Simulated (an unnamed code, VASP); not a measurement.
P: VASP beside the unnamed code

The input INCAR:

```
SYSTEM = P
PREC = Accurate
ENCUT = 500
EDIFF = 1E-6
ISMEAR = -1
SIGMA = 0.1
LREAL = .False.
LASPH = .True.
NELM = 120
ALGO = Normal
ISIF = 2
LWAVE = .False.
LCHARG = .False.
GGA = CA
NBANDS = 8
GGA_COMPAT = .False.
```

File KPOINTS:

```
Automatic mesh
0
Gamma
  15 15 15
  0 0 0
```

Contents of POSCAR:

```
P
1.0
    2.3414657387      0.0000000000      0.0000000000
    0.0000000000      2.3414657387      0.0000000000
    0.0000000000      0.0000000000      2.3414657387
P
1
Direct
    0.0000000000      0.0000000000      0.0000000000
```

Input for the unnamed code:

```yaml
crystal:
  lattice:
    - [2.3414657387, 0.0, 0.0]
    - [0.0, 2.3414657387, 0.0]
    - [0.0, 0.0, 2.3414657387]
  atoms:
    - { symbol: P, position: [0.0, 0.0, 0.0] }
hamiltonian:
  xc: lda
  pseudopotentials:
    kind: paw
    paw:
      P: "pseudopotentials/P.paw"
basis:
  ecutwfc: 420
  fft_grid_basis: typed
kpoints:
  mp_grid: { grid: [15, 15, 15], shift: [0, 0, 0] }
magnetization:
  spin_polarized: false
scf:
  occupations: { method: fermi_dirac, width: 0.1 }
  lower_state_search: "off"
output:
  stress: true
```

Alike in both runs: task single point; functional LDA; k mesh 15 × 15 × 15; occupations fermi-dirac, width 0.1 eV; no spin polarisation.

|  | VASP | unnamed code |
| --- | --- | --- |
| version | VASP 6.6.1 | unnamed code |
| potentials or method | VASP PAW LDA potentials, release 64 (P) | plane waves (420 eV) with PAW, scalar-relativistic |
| plane-wave cutoff (eV) | 500 | 420 |
| valence electrons in the cell | 5 | 5 |

```csv
,VASP,unnamed code,unnamed code less VASP
pressure (GPa),13.9,14.1,+0.22
```

The unnamed code warns that its potentials were made for another functional, while VASP's fit it. LDA's correlation is that of Perdew and Zunger in VASP and of Perdew and Wang (1992) in the unnamed code.

Time and hardware:

- unnamed code: 0.41 s of wall time on 2 threads of an Arm Neoverse V2, started by `dft run input.yaml --threads 2 --pin off --max-ram 5120MiB --backend cpu --events-out ev --progress --plain --runs-dir out`.

Each time is that of a single run on a shared host, so it is rough. A run may also have computed things that aren't shown. The unnamed code was a development build. These times show the scale of the cost.
